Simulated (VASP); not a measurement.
# Te2Mo in VASP: single point with PBE+D3(BJ)

Aim: the single point of Te2Mo with PBE+D3(BJ).

Program: VASP 6.6.1. These are calculated values, not measurements. Logs are shortened: lines on timing, memory, paths and dates and some standing lists are left out, and cuts for length are marked.

### 1 The cell of the first run

The cell holds a slab with vacuum, 3 atoms: a = 3.444 Å, b = 3.444 Å, c = 32.000 Å, α = 90.00°, β = 90.00°, γ = 120.00°.

### 2 Single point, PBE+D3(BJ)

INCAR

```
SYSTEM = Te2Mo
ALGO     = Normal         ! electronic algorithm
DIPOL    = 0.5 0.5 0.500
EDIFF    = 1E-6           ! SCF threshold, eV
ENCUT    = 400            ! plane-wave cutoff, eV
GGA      = PE             ! functional
GGA_COMPAT= .False.      
IDIPOL   = 3            
ISIF     = 2              ! what is computed and relaxed
ISMEAR   = 0              ! smearing method
IVDW     = 12             ! dispersion correction
LASPH    = .True.         ! aspherical terms in the spheres
LCHARG   = .False.        ! write CHGCAR
LDIPOL   = .True.       
LREAL    = .False.        ! projectors in reciprocal space
LWAVE    = .False.        ! write WAVECAR
NBANDS   = 20             ! bands
NELM     = 120            ! most SCF steps
NELMDL   = -8           
PREC     = Accurate       ! precision mode
SIGMA    = 0.1            ! smearing width, eV
```

KPOINTS

```
k-points
0
Gamma
  15 15 1
  0 0 0
```

POSCAR

```
Te2Mo
1.0
    3.4435021784      0.0000000000      0.0000000000
   -1.7217510892      2.9821603645      0.0000000000
    0.0000000000      0.0000000000     32.0000000000
Mo Te
1 2
Direct
    0.0000000000      0.0000000000      0.5000000000
    0.3333333333      0.6666666667      0.5587039691
    0.6666666667      0.3333333333      0.4412960309
```

Potentials or basis: VASP PAW PBE potentials, release 64 (Mo_sv, Te).

The run is started by

```sh
> cat potpaw_PBE.64/Mo_sv/POTCAR potpaw_PBE.64/Te/POTCAR > POTCAR
> mpirun -np 1 vasp_std > vasp.out
```

OUTCAR:

```text
SYSTEM = Te2Mo
   EDIFF = 1E-6
   ENCUT = 400
   GGA = PE
   ISIF = 2
   ISMEAR = 0
   IVDW = 12
   LASPH = .True.
   LREAL = .False.
   NELM = 120
   NELMDL = -8
   PREC = Accurate
 IVDW          = 12

 ion  position               nearest neighbor table
   1  0.000  0.000  0.500-   2 2.74   3 2.74   3 2.74   2 2.74   3 2.74   2 2.74
   2  0.333  0.667  0.559-   1 2.74   1 2.74   1 2.74
   3  0.667  0.333  0.441-   1 2.74   1 2.74   1 2.74

  LATTYP: Found a hexagonal cell.
 ALAT       =     3.4435021784
 C/A-ratio  =     9.2928647470

  Lattice vectors:

 A1 = (   3.4435021784,   0.0000000000,   0.0000000000)
 A2 = (  -1.7217510892,   2.9821603645,   0.0000000000)
 A3 = (   0.0000000000,   0.0000000000,  32.0000000000)

Analysis of symmetry for initial positions (statically):
=====================================================================
 Subroutine PRICEL returns:
 Original cell was already a primitive cell.

 Routine SETGRP: Setting up the symmetry group for a
 hexagonal supercell.

 Subroutine GETGRP returns: Found 12 space group operations
 (whereof 12 operations were pure point group operations)
 out of a pool of 24 trial point group operations.

The static configuration has the point symmetry D_3d.

Analysis of symmetry for dynamics (positions and initial velocities):
=====================================================================
 Subroutine PRICEL returns:
 Original cell was already a primitive cell.

 Routine SETGRP: Setting up the symmetry group for a
 hexagonal supercell.

 Subroutine GETGRP returns: Found 12 space group operations
 (whereof 12 operations were pure point group operations)
 out of a pool of 24 trial point group operations.

The dynamic configuration has the point symmetry D_3d.

 Subroutine INISYM returns: Found 12 space group operations
 (whereof 12 operations are pure point group operations),
 and found     1 'primitive' translations

----------------------------------------------------------------------------------------

                                     Primitive cell

  volume of cell :     328.6104

  direct lattice vectors                    reciprocal lattice vectors
     3.443502178  0.000000000  0.000000000     0.290402023  0.167663686  0.000000000
    -1.721751089  2.982160364  0.000000000     0.000000000  0.335327373  0.000000000
     0.000000000  0.000000000 32.000000000     0.000000000  0.000000000  0.031250000

  length of vectors
     3.443502178  3.443502178 32.000000000     0.335327373  0.335327373  0.031250000

  position of ions in fractional coordinates (direct lattice)
     0.000000000  0.000000000  0.500000000
     0.333333333  0.666666667  0.558703969
     0.666666667  0.333333333  0.441296031

  ion indices of the primitive-cell ions
   primitive index   ion index
                 1           1
                 2           2
                 3           3

----------------------------------------------------------------------------------------

 KPOINTS: k-points

Automatic generation of k-mesh.
 Grid dimensions read from file:
 generate k-points for:   15   15    1

 Generating k-lattice:

  Cartesian coordinates                     Fractional coordinates (reciprocal lattice)
     0.019360135  0.011177579  0.000000000     0.066666667  0.000000000  0.000000000
     0.000000000  0.022355158  0.000000000     0.000000000  0.066666667  0.000000000
     0.000000000  0.000000000  0.031250000     0.000000000  0.000000000  1.000000000

  Length of vectors
     0.022355158  0.022355158  0.031250000

  Shift w.r.t. Gamma in fractional coordinates (k-lattice)
     0.000000000  0.000000000  0.000000000

 Subroutine IBZKPT returns following result:
 ===========================================

 Found     27 irreducible k-points:

 Following reciprocal coordinates:
            Coordinates               Weight
  0.000000  0.000000  0.000000      1.000000
  0.066667  0.000000  0.000000      6.000000
  0.133333  0.000000  0.000000      6.000000
  0.200000 -0.000000  0.000000      6.000000
  0.266667  0.000000  0.000000      6.000000
  0.333333  0.000000  0.000000      6.000000
[... 16 lines left out ...]
  0.333333  0.200000  0.000000     12.000000
  0.400000  0.200000  0.000000      6.000000
 [... further k-points ...]
   k-points           NKPTS =     27   k-points in BZ     NKDIM =     27   number of bands    NBANDS=     20
   number of dos      NEDOS =    301   number of ions     NIONS =      3
   total plane-waves  NPLWV = 120960
   dimension x,y,z NGX =    24 NGY =   24 NGZ =  210
   dimension x,y,z NGXF=    48 NGYF=   48 NGZF=  420
   ions per type =               1   2
   NGX,Y,Z   is equivalent  to a cutoff of  11.59, 11.59, 10.91 a.u.
   NGXF,Y,Z  is equivalent  to a cutoff of  23.17, 23.17, 21.82 a.u.
 SYSTEM =  Te2Mo
   PREC   = accura    normal or accurate (medium, high low for compatibility)
   ISTART =      0    job   : 0-new  1-cont  2-samecut
   ICHARG =      2    charge: 1-file 2-atom 10-const
   ISPIN  =      1    spin polarized calculation?
   LNONCOLLINEAR =      F non collinear calculations
   LSORBIT =      F    spin-orbit coupling
   LASPH  =      T    aspherical Exc in radial PAW
   ENCUT  =  400.0 eV  29.40 Ry    5.42 a.u.   5.62  5.62 52.18*2*pi/ulx,y,z
   NELM   =    120;   NELMIN=  2; NELMDL= -8     # of ELM steps
   EDIFF  = 0.1E-05   stopping-criterion for ELM
   LREAL  =      F    real-space projection
   EDIFFG = 0.1E-04   stopping-criterion for IOM
   NSW    =      0    number of steps for IOM
   IBRION =     -1    ionic relax: 0-MD 1-quasi-New 2-CG
   NFREE  =      0    steps in history (QN), initial steepest desc. (CG)
   ISIF   =      2    stress and relaxation
   ISYM   =      2    0-nonsym 1-usesym 2-fastsym
   POTIM  = 0.5000    time-step for ionic-motion
   TEBEG  =    0.0;   TEEND  =   0.0 temperature during run
   PSTRESS=    0.0 pullay stress
   NELECT =      26.0000    total number of electrons
   NUPDOWN=      -1.0000    fix difference up-down
   EMIN   =  10.00;   EMAX   =-10.00  energy-range for DOS
   EFERMI =   0.00;   METHOD = LEGACY
   ISMEAR =     0;   SIGMA  =   0.10  broadening in eV -4-tet -1-fermi 0-gaus
   EFERMI_NEDOS =   21; number of points for ismear=-14 and -15
   IALGO  =     38    algorithm
   IMIX   =      4    mixing-type and parameters
     AMIX     =   0.40;   BMIX     =  1.00
     AMIX_MAG =   1.60;   BMIX_MAG =  1.00
  volume/ion in A,a.u.               =     109.54       739.19
  Fermi-wavevector in a.u.,A,eV,Ry     =   0.702811  1.328121  6.720515  0.493944
  Thomas-Fermi vector in A             =   1.787612
   LORBIT       =      0    0 simple, 1 ext, 2 COOP (PROOUT), +10 PAW based schemes
   GGA     = PE    functional components
   LHFCALC =     F    Hartree Fock is set to
   AEXX    =    0.0000 exact exchange contribution
   IVDW    =    12    specifies the selected vdW correction
   LEPSILON=     F    determine dielectric tensor
   LRPA    =     F    only Hartree local field effects (RPA)
 non-spin polarized calculation
 Gauss-broadening in eV      SIGMA  =   0.10
  energy-cutoff  :      400.00
  volume of cell :      328.61
 maximum number of plane-waves:      6045
 NGX is ok and might be reduce to    24
   NGX = 11   NGY = 11   NGZ =105

 dipolmoment           0.000000      0.000000      0.000000 electrons x Angstroem

 number of electron      26.0000002 magnetization

 dipolmoment           0.000000      0.000000     -0.000000 electrons x Angstroem

 Free energy of the ion-electron system (eV)
  ---------------------------------------------------
  ext. energy  EPLUGINS =         0.00000000
  ---------------------------------------------------
  free energy    TOTEN  =       -17.49179503 eV

  energy without entropy =      -17.48825470  energy(sigma->0) =      -17.49002487

 E-fermi :  -1.2499     XC(G=0):  -2.7431

 val. band max:       -1.3474991955   @ k =   0.2667   0.2667   0.0000
 cond. band min:      -1.1989557997   @ k =   0.2000   0.2000   0.0000
 fundamental gap:      0.1485433958
 Fermi energy:        -1.2498846449

 k-point     1 :       0.0000    0.0000    0.0000
  band No.  band energies     occupation
      1     -62.5515      2.00000
      2     -36.7033      2.00000
      3     -36.5866      2.00000
      4     -36.5866      2.00000
      5     -14.7055      2.00000
      6     -13.9392      2.00000
[... 12 lines left out ...]
     19       2.5008      0.00000
     20       2.9744      0.00000

 k-point     2 :       0.0667    0.0000    0.0000
  band No.  band energies     occupation
      1     -62.5510      2.00000
      2     -36.7018      2.00000
      3     -36.5934      2.00000
      4     -36.5882      2.00000
      5     -14.6362      2.00000
      6     -13.8911      2.00000
[... 12 lines left out ...]
     19       2.5194      0.00000
     20       3.0508      0.00000

 k-point     3 :       0.1333    0.0000    0.0000
  band No.  band energies     occupation
      1     -62.5494      2.00000
      2     -36.6977      2.00000
      3     -36.6128      2.00000
      4     -36.5927      2.00000
      5     -14.4314      2.00000
      6     -13.7497      2.00000
[... 12 lines left out ...]
     19       2.7634      0.00000
     20       3.2760      0.00000

 k-point     4 :       0.2000   -0.0000    0.0000
  band No.  band energies     occupation
      1     -62.5471      2.00000
      2     -36.6917      2.00000
      3     -36.6412      2.00000
      4     -36.5994      2.00000
      5     -14.1021      2.00000
      6     -13.5233      2.00000
[... 12 lines left out ...]
     19       3.1572      0.00000
     20       3.6467      0.00000

 k-point     5 :       0.2667    0.0000    0.0000
  band No.  band energies     occupation
      1     -62.5445      2.00000
      2     -36.6850      2.00000
      3     -36.6732      2.00000
      4     -36.6070      2.00000
      5     -13.6719      2.00000
      6     -13.2275      2.00000
[... 12 lines left out ...]
     19       3.6582      0.00000
     20       4.1573      0.00000

 k-point     6 :       0.3333    0.0000    0.0000
  band No.  band energies     occupation
      1     -62.5419      2.00000
      2     -36.7047      2.00000
      3     -36.6776      2.00000
      4     -36.6144      2.00000
      5     -13.1946      2.00000
      6     -12.8812      2.00000
[... 12 lines left out ...]
     19       3.8452      0.00000
     20       4.1974      0.00000

 k-point     7 :       0.4000    0.0000    0.0000
  band No.  band energies     occupation
      1     -62.5399      2.00000
      2     -36.7287      2.00000
      3     -36.6725      2.00000
      4     -36.6201      2.00000
      5     -12.7931      2.00000
      6     -12.4961      2.00000
[... 12 lines left out ...]
     19       3.5275      0.00000
     20       4.3485      0.00000
[... 277 lines left out ...]
 k-point    20 :       0.4000    0.1333    0.0000
  band No.  band energies     occupation
      1     -62.5383      2.00000
      2     -36.7334      2.00000
      3     -36.6683      2.00000
      4     -36.6394      2.00000
      5     -12.4470      2.00000
      6     -12.1346      2.00000
[... 12 lines left out ...]
     19       3.8246      0.00000
     20       5.3383      0.00000

 k-point    21 :       0.2000    0.2000    0.0000
  band No.  band energies     occupation
      1     -62.5413      2.00000
      2     -36.6976      2.00000
      3     -36.6764      2.00000
      4     -36.6305      2.00000
      5     -13.0598      2.00000
      6     -12.8257      2.00000
[... 12 lines left out ...]
     19       4.3531      0.00000
     20       4.7606      0.00000

 k-point    22 :       0.2667    0.2000    0.0000
  band No.  band energies     occupation
      1     -62.5394      2.00000
      2     -36.7123      2.00000
      3     -36.6715      2.00000
      4     -36.6440      2.00000
      5     -12.6296      2.00000
      6     -12.5205      2.00000
[... 12 lines left out ...]
     19       4.4772      0.00000
     20       4.5853      0.00000

 k-point    23 :       0.3333    0.2000    0.0000
  band No.  band energies     occupation
      1     -62.5382      2.00000
      2     -36.7215      2.00000
      3     -36.6680      2.00000
      4     -36.6540      2.00000
      5     -12.3665      2.00000
      6     -12.1938      2.00000
[... 12 lines left out ...]
     19       4.1124      0.00000
     20       5.0869      0.00000

 k-point    24 :       0.4000    0.2000    0.0000
  band No.  band energies     occupation
      1     -62.5377      2.00000
      2     -36.7245      2.00000
      3     -36.6667      2.00000
      4     -36.6577      2.00000
      5     -12.2802      2.00000
      6     -12.0460      2.00000
[... 12 lines left out ...]
     19       3.8199      0.00000
     20       5.3702      0.00000

 [... further k-points ...]

------------------------ aborting loop because EDIFF is reached ----------------------------------------

 vacuum level on the upper side and lower side of the slab       (xc-potential included)        -0.007        -0.007

 Edisp (eV)   -1.22889

 E8    (eV) :    -0.5976

  FORCE on cell =-STRESS in cart. coord.  units (eV):
  Direction    XX          YY          ZZ          XY          YZ          ZX
  --------------------------------------------------------------------------------------
  -------------------------------------------------------------------------------------
  Total      -0.11107    -0.11107    -0.06803     0.00000     0.00000    -0.00000
  in kB      -0.54152    -0.54152    -0.33171     0.00000     0.00000    -0.00000
  external pressure =       -0.47 kB  Pullay stress =        0.00 kB

 VOLUME and BASIS-vectors are now :
 -----------------------------------------------------------------------------
  energy-cutoff  :      400.00
  volume of cell :      328.61
      direct lattice vectors                 reciprocal lattice vectors
     3.443502178  0.000000000  0.000000000     0.290402023  0.167663686  0.000000000
    -1.721751089  2.982160364  0.000000000     0.000000000  0.335327373  0.000000000
     0.000000000  0.000000000 32.000000000     0.000000000  0.000000000  0.031250000

 POSITION                                       TOTAL-FORCE (eV/Angst)
 -----------------------------------------------------------------------------------
      0.00000      0.00000     16.00000         0.000000      0.000000      0.000000
     -0.00000      1.98811     17.87853        -0.000000      0.000000      0.011824
      1.72175      0.99405     14.12147         0.000000     -0.000000     -0.011824
 -----------------------------------------------------------------------------------
    total drift:                               -0.000000      0.000000     -0.000000

  FREE ENERGIE OF THE ION-ELECTRON SYSTEM (eV)
  ---------------------------------------------------
  free  energy   TOTEN  =       -18.7206810838 eV

  energy  without entropy=      -18.7171407523  energy(sigma->0) =      -18.71891092

 vacuum level on the upper side and lower side of the slab         2.925         2.925
```

Wall time 2.4 min (1 thread of Intel Xeon (Emerald Rapids), shared host); peak memory 0.41 GiB.

What came out:

```yaml
Free_energy: -18.7207 eV
Largest_force: 0.012 eV/Å
Band_gap_on_the_k_mesh: zero (bands 13 and 14 overlap by 0.07 eV)
Dispersion_energy_per_atom: -0.410 eV
```

Forces in eV/Å, atoms in the order of the input:
```
Mo   0.000  0.000  0.000
Te   0.000  0.000  0.012
Te   0.000  0.000 -0.012
```

Caveat: spin-orbit coupling is left out, which moves the levels of the heavy elements.

The gap in the log of VASP goes by the Fermi energy; the results here count the filled bands.